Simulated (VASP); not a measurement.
Write the native input for VASP 6.6.1 that does the following.

| Quantity | Value |
| --- | --- |
| Task | single point |
| Functional | PBE |
| Potentials or basis | VASP PAW PBE potentials, release 64 (Ga_d, Sb, As) |
| Cutoff | 500 eV |
| k mesh | 6 × 6 × 2 |
| Occupations | gaussian, width 0.1 eV |
| Spin | no spin polarisation |
| Dipole correction | no |
| Further INCAR settings | ALGO = Normal; EDIFF = 1e-06; NBANDS = 36 |

The structure of Ga3SbAs2 lies in POSCAR:

```
Ga3SbAs2
1.0
    4.1810734675      0.0000000030      0.0000000000
   -2.0905367364      3.6209158365      0.0000000000
    0.0000000000      0.0000000000     10.2378181140
Ga Sb As
3 1 2
Direct
    0.0000000000      0.0000000000      0.0143939289
    0.6666666667      0.3333333333      0.3329950653
    0.3333333333      0.6666666667      0.6534320177
    0.3333333333      0.6666666667      0.9160427673
    0.0000000000      0.0000000000      0.2564054780
    0.6666666667      0.3333333333      0.5767307428
```

These files were run (other wordings do the same):

INCAR

```
SYSTEM = Ga3SbAs2
PREC = Accurate
ENCUT = 500
EDIFF = 1E-6
ISMEAR = 0
SIGMA = 0.1
LREAL = .FALSE.
LASPH = .TRUE.
NELM = 120
ALGO = Normal
ISIF = 2
LWAVE = .FALSE.
LCHARG = .FALSE.
GGA = PE
NBANDS = 36
GGA_COMPAT = .FALSE.
```

KPOINTS

```
regular mesh
0
G
  6 6 2
  0 0 0
```

Potentials or basis: VASP PAW PBE potentials, release 64 (Ga_d, Sb, As).

Run with:

```sh
$ cat potpaw_PBE.64/Ga_d/POTCAR potpaw_PBE.64/Sb/POTCAR potpaw_PBE.64/As/POTCAR > POTCAR
$ mpirun -np 1 vasp_std > vasp.out
```

Results of the run:

```json
{
  "Pressure": "0.1 GPa",
  "Largest force": "0.021 eV/Å",
  "Band gap on the k mesh": "zero (filled and empty bands touch)"
}
```

Caveat: semilocal functionals underestimate gaps, and a narrow one can read as zero; spin-orbit coupling is left out, which moves the levels of the heavy elements.

It took 3.4 min on 1 thread of Intel Xeon 8481C, on a shared host, peak memory 0.29 GiB.
